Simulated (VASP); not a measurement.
Set up this calculation in VASP 6.6.1, as the native input.

```
Task                   : single point
Functional             : PBE
Dispersion             : D3(BJ)
Potentials or basis    : VASP PAW PBE potentials, release 64 (Zr_sv, Se, F, H)
Cutoff                 : 520 eV
k mesh                 : 2 × 2 × 1
Occupations            : fermi-dirac, width 0.05 eV
Spin                   : no spin polarisation
Dipole correction      : no
Further INCAR settings : ALGO = Normal; EDIFF = 1e-06; NBANDS = 65; NELMDL = -8
```

The structure of Zr4HSe8F lies in POSCAR:

```
Zr4HSe8F
1.0
    7.6000000000      0.0000000000      0.0000000000
   -3.8000000000      6.5817930000      0.0000000000
    0.0000000000      0.0000000000     13.9000000000
Zr Se F H
4 8 1 1
Direct
    0.0117968670      0.0076726813      0.1790647482
   -0.0124052934      0.4857946763      0.1714604317
    0.5161932418     -0.0480872006      0.1796402878
    0.4937074642      0.4513359809      0.1614244604
    0.3605921935      0.1411317554      0.2691007194
    0.1829751322      0.3198976328      0.0479280576
    0.3358482527      0.6294333474      0.2814172662
    0.1608856855      0.7976397921      0.0655035971
    0.8440507340      0.1480751522      0.3058489209
    0.6654803303      0.3011185554      0.0549136691
    0.8455806168      0.6446875494      0.2877050360
    0.7126180842      0.8499203788      0.0551438849
    0.0979575716      1.0015204064      0.4948345324
    0.2422351513      1.0541808288      0.4809352518
```

The input as run:

INCAR

```
SYSTEM = Zr4HSe8F
PREC = Accurate ; ENCUT = 520
EDIFF = 1E-6 ; ISMEAR = -1
SIGMA = 0.05 ; LREAL = .False.
LASPH = .True. ; NELM = 120
ALGO = Normal ; ISIF = 2
LWAVE = .False. ; LCHARG = .False.
GGA = PE ; IVDW = 12
NBANDS = 65 ; GGA_COMPAT = .False.
NELMDL = -8
```

KPOINTS

```
regular mesh
0
Gamma
  2 2 1
  0 0 0
```

Potentials or basis: VASP PAW PBE potentials, release 64 (Zr_sv, Se, F, H).

Command:

```bash
$ cat potpaw_PBE.64/Zr_sv/POTCAR potpaw_PBE.64/Se/POTCAR potpaw_PBE.64/F/POTCAR potpaw_PBE.64/H/POTCAR > POTCAR
$ mpirun -np 1 vasp_std > vasp.out
```

It gave:

The largest force is 1.923 eV/Å. The band gap on the k mesh is 0.75 eV. The dispersion energy per atom is -0.235 eV.

Caveat: the k points lie up to 0.48 Å⁻¹ apart; the atoms stand as in a frame of molecular dynamics.

It took 15 min on 1 thread of Intel Xeon 8259CL, on a shared host, peak memory 0.84 GiB.
